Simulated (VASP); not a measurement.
**MgO (rocksalt type): single point with PBE**

MgO (rocksalt type):

```
Mg O
1.0
     0.00000    2.07611    2.07611
     2.07611    0.00000    2.07611
     2.07611    2.07611    0.00000
Mg O
1 1
Cartesian
  0.0000 0.0000 0.0000
  2.0761 2.0761 2.0761
```

```
Program             : VASP 6.6.1
Task                : single point
Functional          : PBE
Potentials or basis : VASP PAW PBE potentials, release 64 (Mg, O)
Cutoff              : 600 eV
k mesh              : 16 × 16 × 16
Occupations         : fermi-dirac, width 0.05 eV
Spin                : no spin polarisation
```

```
Pressure               : 11.6 GPa
Band gap on the k mesh : 5.16 eV
```

Levels at points of the mesh, in eV from the valence-band top:
```tsv
k point	band 1	band 2	band 3	band 4	band 5	band 6	band 7	band 8	band 9
(0.00, 0.00, 0.00)	-17.49	0.00	0.00	0.00	5.16	16.05	16.05	16.05	20.08
(0.50, 0.00, 0.00)	-16.09	-4.81	-0.70	-0.70	8.18	13.10	16.76	16.76	21.55
(0.50, 0.50, 0.00)	-15.82	-4.26	-1.41	-1.41	9.17	10.45	13.56	19.64	19.64
```

It took 41 s on 1 thread of Intel Xeon 8259CL, on a shared host, peak memory 0.17 GiB.

Caveat: the cell stands under pressure. A k mesh can miss the band edges.
